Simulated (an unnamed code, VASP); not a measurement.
# Two plane-wave programs on P

Contents of INCAR:

```
SYSTEM = P
PREC = Accurate ; ENCUT = 600
EDIFF = 1E-7 ; ISMEAR = -1
SIGMA = 0.03 ; LREAL = .False.
LASPH = .True. ; NELM = 80
ALGO = Normal ; ISIF = 3
LWAVE = .False. ; LCHARG = .False.
GGA = PE ; IBRION = 2
NSW = 100 ; EDIFFG = -0.005
```

Contents of KPOINTS:

```
regular mesh
0
Gamma
  16 16 16
  0 0 0
```

The input POSCAR:

```
P
1.0
   -1.4062500000      1.4062500000      1.4062500000
    1.4062500000     -1.4062500000      1.4062500000
    1.4062500000      1.4062500000     -1.4062500000
P
1
Direct
    0.0000000000      0.0000000000      0.0000000000
```

Input for the unnamed code:

```yaml
crystal:
  lattice:
    - [-1.40625, 1.40625, 1.40625]
    - [1.40625, -1.40625, 1.40625]
    - [1.40625, 1.40625, -1.40625]
  atoms:
    - { symbol: P, position: [0.0, 0.0, 0.0] }
kpoints:
  mp_grid: { grid: [16, 16, 16] }
scf:
  occupations: { method: fermi_dirac, width: 0.03 }
hamiltonian:
  xc: pbe
  pseudopotentials: { kind: paw }
output:
  forces: true
  stress: true
relax:
  f_tol: 0.005
  max_steps: 80
  cell: {}
```

Alike in both runs: task relaxation of cell and atoms; functional PBE; k mesh 16 × 16 × 16; occupations fermi-dirac, width 0.03 eV; no spin polarisation.

|  | VASP | unnamed code |
| --- | --- | --- |
| version | VASP 6.6.1 | unnamed code |
| potentials or method | VASP PAW PBE potentials, release 64 (P) | PAW with the unnamed code's default frozen-core files, scalar-relativistic |
| plane-wave cutoff (eV) | 600 | 420 |
| valence electrons in the cell | 5 | 5 |

The unnamed code gave:

- relaxed volume (Å³/atom): 14.25
- relaxed cell length with the largest relative difference (Å): 2.645

Question: Estimate VASP's values.

Answer: Relaxed volume (Å³/atom): 14.23; relaxed cell length with the largest relative difference (Å): 2.644.

Noted on VASP's run: the volume moved by over 15 %.
